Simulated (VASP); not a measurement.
# HfN (Immm) in VASP: a series of runs, part 2 of 2

VASP 6.6.1. Earlier steps stand in the parts before.

## Step 3: Single point, PBEsol (strain +0.0525 x Voigt [0, 0, 0, 1, 0, 0])

Contents of INCAR:

```
SYSTEM = HfN
ALGO = Normal
EDIFF = 1E-6
ENCUT = 520
GGA = PS
ISIF = 2
ISMEAR = 0
LASPH = .True.
LCHARG = .True.
LELF = .True.
LREAL = .False.
LVHAR = .True.
LWAVE = .False.
NBANDS = 14
NELM = 100
PREC = Accurate
SIGMA = 0.15
```

Contents of KPOINTS:

```
k-points
0
Gamma
  22 22 22
  0 0 0
```

Contents of POSCAR:

```
HfN
1.0
    0.0000000000      2.3098586213      2.3098586213
    2.2507757577      0.0590828636      2.2507757577
    2.2507757577      2.2507757577      0.0590828636
Hf N
1 1
Direct
    0.0000000000      0.0000000000      0.0000000000
    0.5000000000      0.5000000000      0.5000000000
```

Potentials or basis: VASP PAW PBE potentials, release 64 (Hf_pv, N).

Run with:

```bash
$ cat potpaw_PBE.64/Hf_pv/POTCAR potpaw_PBE.64/N/POTCAR > POTCAR
$ mpirun -np 1 vasp_std > vasp.out
```

OUTCAR:

```text
SYSTEM = HfN
   EDIFF = 1E-6
   ENCUT = 520
   GGA = PS
   ISIF = 2
   ISMEAR = 0
   LASPH = .True.
   LREAL = .False.
   NELM = 100
   PREC = Accurate

 ion  position               nearest neighbor table
   1  0.000  0.000  0.000-   2 2.25   2 2.25   2 2.25   2 2.25   2 2.25   2 2.25
   2  0.500  0.500  0.500-   1 2.25   1 2.25   1 2.25   1 2.25   1 2.25   1 2.25

  LATTYP: Found a body centered orthorhombic cell.
 ALAT       =     3.0995218154
 B/A-ratio  =     1.0539152760
 C/A-ratio  =     1.4523374196

  Lattice vectors:

 A1 = (  -2.2507757577,   2.2507757577,   0.0590828636)
 A2 = (  -2.2507757577,  -2.2507757577,  -0.0590828636)
 A3 = (   2.2507757577,   0.0590828636,   2.2507757577)

Analysis of symmetry for initial positions (statically):
=====================================================================
 Subroutine PRICEL returns:
 Original cell was already a primitive cell.

 Routine SETGRP: Setting up the symmetry group for a
 body centered orthorhombic supercell.

 Subroutine GETGRP returns: Found  8 space group operations
 (whereof  8 operations were pure point group operations)
 out of a pool of  8 trial point group operations.

The static configuration has the point symmetry D_2h.

Analysis of symmetry for dynamics (positions and initial velocities):
=====================================================================
 Subroutine PRICEL returns:
 Original cell was already a primitive cell.

 Routine SETGRP: Setting up the symmetry group for a
 body centered orthorhombic supercell.

 Subroutine GETGRP returns: Found  8 space group operations
 (whereof  8 operations were pure point group operations)
 out of a pool of  8 trial point group operations.

The dynamic configuration has the point symmetry D_2h.

 Subroutine INISYM returns: Found  8 space group operations
 (whereof  8 operations are pure point group operations),
 and found     1 'primitive' translations

----------------------------------------------------------------------------------------

                                     Primitive cell

  volume of cell :      22.7891

  direct lattice vectors                    reciprocal lattice vectors
     0.000000000  2.309858621  2.309858621    -0.222145631  0.216463465  0.216463465
     2.250775758  0.059082864  2.250775758     0.222145631 -0.228134152  0.228134152
     2.250775758  2.250775758  0.059082864     0.222145631  0.228134152 -0.228134152

  length of vectors
     3.266633389  3.183625890  3.183625890     0.378234774  0.391712987  0.391712987

  position of ions in fractional coordinates (direct lattice)
     0.000000000  0.000000000  0.000000000
     0.500000000  0.500000000  0.500000000

  ion indices of the primitive-cell ions
   primitive index   ion index
                 1           1
                 2           2

----------------------------------------------------------------------------------------

 KPOINTS: k-points

Automatic generation of k-mesh.
 Grid dimensions read from file:
 generate k-points for:   22   22   22

 Generating k-lattice:

  Cartesian coordinates                     Fractional coordinates (reciprocal lattice)
[... 41 lines left out ...]
 [... further k-points ...]
   k-points           NKPTS =   1530   k-points in BZ     NKDIM =   1530   number of bands    NBANDS=     14
   number of dos      NEDOS =    301   number of ions     NIONS =      2
   total plane-waves  NPLWV =  13824
   dimension x,y,z NGX =    24 NGY =   24 NGZ =   24
   dimension x,y,z NGXF=    48 NGYF=   48 NGZF=   48
   ions per type =               1   1
   NGX,Y,Z   is equivalent  to a cutoff of  12.21, 12.53, 12.53 a.u.
   NGXF,Y,Z  is equivalent  to a cutoff of  24.43, 25.07, 25.07 a.u.
 SYSTEM =  HfN
   PREC   = accura    normal or accurate (medium, high low for compatibility)
   ISTART =      0    job   : 0-new  1-cont  2-samecut
   ICHARG =      2    charge: 1-file 2-atom 10-const
   ISPIN  =      1    spin polarized calculation?
   LNONCOLLINEAR =      F non collinear calculations
   LSORBIT =      F    spin-orbit coupling
   LASPH  =      T    aspherical Exc in radial PAW
   ENCUT  =  520.0 eV  38.22 Ry    6.18 a.u.   6.07  5.92  5.92*2*pi/ulx,y,z
   NELM   =    100;   NELMIN=  2; NELMDL= -5     # of ELM steps
   EDIFF  = 0.1E-05   stopping-criterion for ELM
   LREAL  =      F    real-space projection
   EDIFFG = 0.1E-04   stopping-criterion for IOM
   NSW    =      0    number of steps for IOM
   IBRION =     -1    ionic relax: 0-MD 1-quasi-New 2-CG
   NFREE  =      0    steps in history (QN), initial steepest desc. (CG)
   ISIF   =      2    stress and relaxation
   ISYM   =      2    0-nonsym 1-usesym 2-fastsym
   POTIM  = 0.5000    time-step for ionic-motion
   TEBEG  =    0.0;   TEEND  =   0.0 temperature during run
   PSTRESS=    0.0 pullay stress
   NELECT =      15.0000    total number of electrons
   NUPDOWN=      -1.0000    fix difference up-down
   EMIN   =  10.00;   EMAX   =-10.00  energy-range for DOS
   EFERMI =   0.00;   METHOD = LEGACY
   ISMEAR =     0;   SIGMA  =   0.15  broadening in eV -4-tet -1-fermi 0-gaus
   EFERMI_NEDOS =   21; number of points for ismear=-14 and -15
   IALGO  =     38    algorithm
   IMIX   =      4    mixing-type and parameters
     AMIX     =   0.40;   BMIX     =  1.00
     AMIX_MAG =   1.60;   BMIX_MAG =  1.00
  volume/ion in A,a.u.               =      11.39        76.89
  Fermi-wavevector in a.u.,A,eV,Ry     =   1.424064  2.691091 27.592043  2.027958
  Thomas-Fermi vector in A             =   2.544595
   LORBIT       =      0    0 simple, 1 ext, 2 COOP (PROOUT), +10 PAW based schemes
   GGA     = PS    functional components
   LHFCALC =     F    Hartree Fock is set to
   AEXX    =    0.0000 exact exchange contribution
   IVDW    =     0    specifies the selected vdW correction
   LEPSILON=     F    determine dielectric tensor
   LRPA    =     F    only Hartree local field effects (RPA)
 non-spin polarized calculation
 Gauss-broadening in eV      SIGMA  =   0.15
  energy-cutoff  :      520.00
  volume of cell :       22.79
 maximum number of plane-waves:       628
   NGX = 13   NGY = 11   NGZ = 11

 number of electron      15.0000002 magnetization

 Free energy of the ion-electron system (eV)
  ---------------------------------------------------
  ext. energy  EPLUGINS =         0.00000000
  ---------------------------------------------------
  free energy    TOTEN  =       -22.97130204 eV

  energy without entropy =      -22.96505278  energy(sigma->0) =      -22.96817741

 E-fermi :   8.2838     XC(G=0): -12.9553

 val. band max:        8.2835947203   @ k =   0.2727   0.5000   0.1364
 cond. band min:       8.2851058696   @ k =  -0.3182   0.2727   0.2727
 fundamental gap:      0.0015111493
 Fermi energy:         8.2837853499

 k-point     1 :       0.0000    0.0000    0.0000
  band No.  band energies     occupation
      1     -22.7488      2.00000
      2     -22.7202      2.00000
      3     -22.6766      2.00000
      4      -9.2015      2.00000
      5       5.1825      2.00000
      6       5.3015      2.00000
      7       5.4671      2.00000
      8       7.5167      2.00000
      9       7.8020      1.99999
     10       8.3560      0.49568
     11      10.2503      0.00000
     12      10.3102      0.00000
     13      10.3719      0.00000
     14      17.8965      0.00000
[... 377 lines left out ...]
      1     -23.7007      2.00000
      2     -22.7970      2.00000
      3     -22.7820      2.00000
      4      -6.4401      2.00000
      5      -0.6202      2.00000
      6       2.0802      2.00000
      7       2.4499      2.00000
      8      11.1063      0.00000
      9      11.6122      0.00000
     10      12.1450      0.00000
     11      13.3466      0.00000
     12      17.0284      0.00000
     13      17.1598      0.00000
     14      20.0055      0.00000

 [... further k-points ...]

------------------------ aborting loop because EDIFF is reached ----------------------------------------

  FORCE on cell =-STRESS in cart. coord.  units (eV):
  Direction    XX          YY          ZZ          XY          YZ          ZX
  --------------------------------------------------------------------------------------
  -------------------------------------------------------------------------------------
  Total       -0.3271809     -0.2494527     -0.2494527      0.0000000     -0.9520708      0.0000000
  in kB      -23.0022977    -17.5376546    -17.5376546      0.0000000    -66.9348832      0.0000000
  external PRESSURE =     -19.3592023 kB  Pullay stress =       0.0000000 kB

 VOLUME and BASIS-vectors are now :
 -----------------------------------------------------------------------------
  energy-cutoff  :      520.00
  volume of cell :       22.79
      direct lattice vectors                 reciprocal lattice vectors
     0.000000000  2.309858621  2.309858621    -0.222145631  0.216463465  0.216463465
     2.250775758  0.059082864  2.250775758     0.222145631 -0.228134152  0.228134152
     2.250775758  2.250775758  0.059082864     0.222145631  0.228134152 -0.228134152

 POSITION                                       TOTAL-FORCE (eV/Angst)
 -----------------------------------------------------------------------------------
      0.00000      0.00000      0.00000         0.000000      0.000000      0.000000
      2.25078      2.30986      2.30986         0.000000     -0.000000     -0.000000
 -----------------------------------------------------------------------------------
    total drift:                                0.000000     -0.000000     -0.000000

  FREE ENERGIE OF THE ION-ELECTRON SYSTEM (eV)
  ---------------------------------------------------
  free  energy   TOTEN  =       -22.9713020398 eV

  energy  without entropy=      -22.9650527757  energy(sigma->0) =      -22.96817741
```

OSZICAR:

```text
N       E                     dE             d eps       ncg     rms          rms(c)
DAV:   1     0.372723581819E+02    0.37272E+02   -0.78247E+03 42952   0.101E+03
DAV:   2    -0.237257603537E+02   -0.60998E+02   -0.57104E+02 56248   0.237E+02
DAV:   3    -0.256890321724E+02   -0.19633E+01   -0.19551E+01 49902   0.349E+01
DAV:   4    -0.256960472050E+02   -0.70150E-02   -0.70138E-02 51168   0.243E+00
DAV:   5    -0.256960888301E+02   -0.41625E-04   -0.41626E-04 49440   0.162E-01    0.513E+01
DAV:   6    -0.230883535743E+02    0.26077E+01   -0.72105E+00 48434   0.209E+01    0.427E+01
DAV:   7    -0.230018129111E+02    0.86541E-01   -0.44119E-01 55332   0.581E+00    0.259E+01
DAV:   8    -0.229763063188E+02    0.25507E-01   -0.10022E-01 51234   0.266E+00    0.502E+00
DAV:   9    -0.229714799952E+02    0.48263E-02   -0.13947E-02 49740   0.931E-01    0.197E+00
DAV:  10    -0.229713373187E+02    0.14268E-03   -0.11080E-03 57346   0.313E-01    0.444E-01
DAV:  11    -0.229713030018E+02    0.34317E-04   -0.82594E-05 52376   0.903E-02    0.712E-02
DAV:  12    -0.229713020398E+02    0.96201E-06   -0.69647E-06 53848   0.224E-02
   1 F= -.22971302E+02 E0= -.22968177E+02  d E =-.624926E-02
```

stdout:

```text
POSCAR found type information on POSCAR HfN
 POSCAR found :  2 types and       2 ions
 scaLAPACK will be used
 -----------------------------------------------------------------------------
|                                                                             |
|                                                                             |
|     You enforced a specific xc type in the INCAR file but a different       |
|     I HOPE YOU KNOW WHAT YOU ARE DOING!                                     |
|                                                                             |
 -----------------------------------------------------------------------------

 LDA part: xc-table for (Slater+PW92), standard interpolation
 POSCAR, INCAR and KPOINTS ok, starting setup
 FFT: planning ... GRIDC
 FFT: planning ... GRID_SOFT
 FFT: planning ... GRID
 WAVECAR not read
 entering main loop
```

Wall time 2.9 min (1 thread of Intel Xeon Platinum 8488C (Sapphire Rapids), shared host); peak memory 0.58 GiB.

Results:

```
Free energy            : -22.9713 eV
Pressure               : -1.9 GPa
Band gap on the k mesh : zero (an odd number of electrons rules out a gap without spin polarisation)
```

Caveat: the cell differs from its parent crystal (strain +0.0525 x Voigt [0, 0, 0, 1, 0, 0]); the PAW data sets were made with another functional, which shifts forces and pressure a little; spin-orbit coupling is left out, which moves the levels of the heavy elements; an odd number of electrons without spin polarisation forces a metal; a magnetic or distorted state may lie lower.

## Step 4: Single point, PBEsol (strain +0.0375 x Voigt [0, 0, 0, 1, 0, 0])

Contents of INCAR:

```
SYSTEM = HfN
PREC     = Accurate       ! precision mode
ENCUT    = 520            ! plane-wave cutoff, eV
EDIFF    = 1E-6           ! SCF threshold, eV
ISMEAR   = 0              ! smearing method
SIGMA    = 0.15           ! smearing width, eV
LREAL    = .False.        ! projectors in reciprocal space
LASPH    = .True.         ! aspherical terms in the spheres
NELM     = 60             ! most SCF steps
ALGO     = Normal         ! electronic algorithm
ISIF     = 2              ! what is computed and relaxed
LWAVE    = .False.        ! write WAVECAR
LCHARG   = .False.        ! write CHGCAR
GGA      = PS             ! functional
NBANDS   = 14             ! bands
```

Contents of KPOINTS:

```
Automatic mesh
0
Gamma
  22 22 22
  0 0 0
```

Contents of POSCAR:

```
HfN
1.0
    0.0000000000      2.2929778032      2.2929778032
    2.2507757577      0.0422020455      2.2507757577
    2.2507757577      2.2507757577      0.0422020455
Hf N
1 1
Direct
    0.0000000000      0.0000000000      0.0000000000
    0.5000000000      0.5000000000      0.5000000000
```

Potentials or basis: VASP PAW PBE potentials, release 64 (Hf_pv, N).

Run with:

```bash
$ cat potpaw_PBE.64/Hf_pv/POTCAR potpaw_PBE.64/N/POTCAR > POTCAR
$ mpirun -np 1 vasp_std > vasp.out
```

OUTCAR:

```text
SYSTEM = HfN
   PREC = Accurate
   ENCUT = 520
   EDIFF = 1E-6
   ISMEAR = 0
   LREAL = .False.
   LASPH = .True.
   NELM = 60
   ISIF = 2
   GGA = PS

 ion  position               nearest neighbor table
   1  0.000  0.000  0.000-   2 2.25   2 2.25   2 2.25   2 2.25   2 2.25   2 2.25
   2  0.500  0.500  0.500-   1 2.25   1 2.25   1 2.25   1 2.25   1 2.25   1 2.25

  LATTYP: Found a body centered orthorhombic cell.
 ALAT       =     3.1233948973
 B/A-ratio  =     1.0382165605
 C/A-ratio  =     1.4412367515

  Lattice vectors:

 A1 = (  -2.2507757577,   2.2507757577,   0.0422020455)
 A2 = (  -2.2507757577,  -2.2507757577,  -0.0422020455)
 A3 = (   2.2507757577,   0.0422020455,   2.2507757577)

Analysis of symmetry for initial positions (statically):
=====================================================================
 Subroutine PRICEL returns:
 Original cell was already a primitive cell.

 Routine SETGRP: Setting up the symmetry group for a
 body centered orthorhombic supercell.

 Subroutine GETGRP returns: Found  8 space group operations
 (whereof  8 operations were pure point group operations)
 out of a pool of  8 trial point group operations.

[... 178 lines left out ...]
      8       7.6282      2.00000
      9       7.8575      1.99996
     10       8.2272      1.45570
     11      10.2437      0.00000
     12      10.2889      0.00000
     13      10.3103      0.00000
     14      17.8791      0.00000
[... 377 lines left out ...]
      1     -23.7059      2.00000
      2     -22.8040      2.00000
      3     -22.7947      2.00000
      4      -6.4333      2.00000
      5      -0.6158      2.00000
      6       2.0842      2.00000
      7       2.3420      2.00000
      8      11.3061      0.00000
      9      11.5761      0.00000
     10      12.0996      0.00000
     11      13.2995      0.00000
     12      17.0796      0.00000
     13      17.1872      0.00000
     14      20.0613      0.00000

 [... further k-points ...]

------------------------ aborting loop because EDIFF is reached ----------------------------------------

  FORCE on cell =-STRESS in cart. coord.  units (eV):
  Direction    XX          YY          ZZ          XY          YZ          ZX
  --------------------------------------------------------------------------------------
  -------------------------------------------------------------------------------------
  Total       -0.3128167     -0.2810582     -0.2810582     -0.0000000     -0.6747910      0.0000000
  in kB      -21.9850037    -19.7529892    -19.7529892     -0.0000000    -47.4248446      0.0000000
  external PRESSURE =     -20.4969940 kB  Pullay stress =       0.0000000 kB

 VOLUME and BASIS-vectors are now :
 -----------------------------------------------------------------------------
  energy-cutoff  :      520.00
  volume of cell :       22.80
      direct lattice vectors                 reciprocal lattice vectors
     0.000000000  2.292977803  2.292977803    -0.222145631  0.218057061  0.218057061
     2.250775758  0.042202046  2.250775758     0.222145631 -0.226390452  0.226390452
     2.250775758  2.250775758  0.042202046     0.222145631  0.226390452 -0.226390452

 POSITION                                       TOTAL-FORCE (eV/Angst)
 -----------------------------------------------------------------------------------
      0.00000      0.00000      0.00000         0.000000     -0.000000      0.000000
      2.25078      2.29298      2.29298         0.000000      0.000000     -0.000000
 -----------------------------------------------------------------------------------
    total drift:                                0.000000     -0.000000     -0.000000

  FREE ENERGIE OF THE ION-ELECTRON SYSTEM (eV)
  ---------------------------------------------------
  free  energy   TOTEN  =       -22.9834073355 eV

  energy  without entropy=      -22.9770201358  energy(sigma->0) =      -22.98021374
```

It took 3.7 min on 1 thread of Intel Xeon Platinum 8488C (Sapphire Rapids), shared host; peak memory 0.58 GiB.

What came out:

```yaml
Free_energy: -22.9834 eV
Pressure: -2.0 GPa
Band_gap_on_the_k_mesh: zero (an odd number of electrons rules out a gap without spin polarisation)
```

Caveat: the cell differs from its parent crystal (strain +0.0375 x Voigt [0, 0, 0, 1, 0, 0]); the PAW data sets were made with another functional, which shifts forces and pressure a little; spin-orbit coupling is left out, which moves the levels of the heavy elements; an odd number of electrons without spin polarisation forces a metal; a magnetic or distorted state may lie lower.

## Step 5: Overview

```tsv
cell	gap on the mesh (eV)	pressure (GPa)
a = 3.207, b = 3.183, c = 3.183 Å, angles 59.5, 59.8, 59.8°, 2 atoms	none	-2.2
a = 3.267, b = 3.184, c = 3.184 Å, angles 58.3, 59.1, 59.1°, 2 atoms	none	-1.9
a = 3.243, b = 3.183, c = 3.183 Å, angles 58.8, 59.4, 59.4°, 2 atoms	none	-2.0
```

Alike in all rows: task single point; level PBEsol; potentials or basis VASP PAW PBE potentials, release 64 (Hf_pv, N); no spin polarisation; k mesh 22 × 22 × 22; cutoff (eV) 520; smearing gaussian 0.15 eV.

Caveats: the PAW data sets were made with another functional, which shifts forces and pressure a little; spin-orbit coupling is left out, which moves the levels of the heavy elements; an odd number of electrons without spin polarisation forces a metal; a magnetic or distorted state may lie lower.

Total energies depend on the potentials used, so only differences within one code and one set of settings carry meaning.
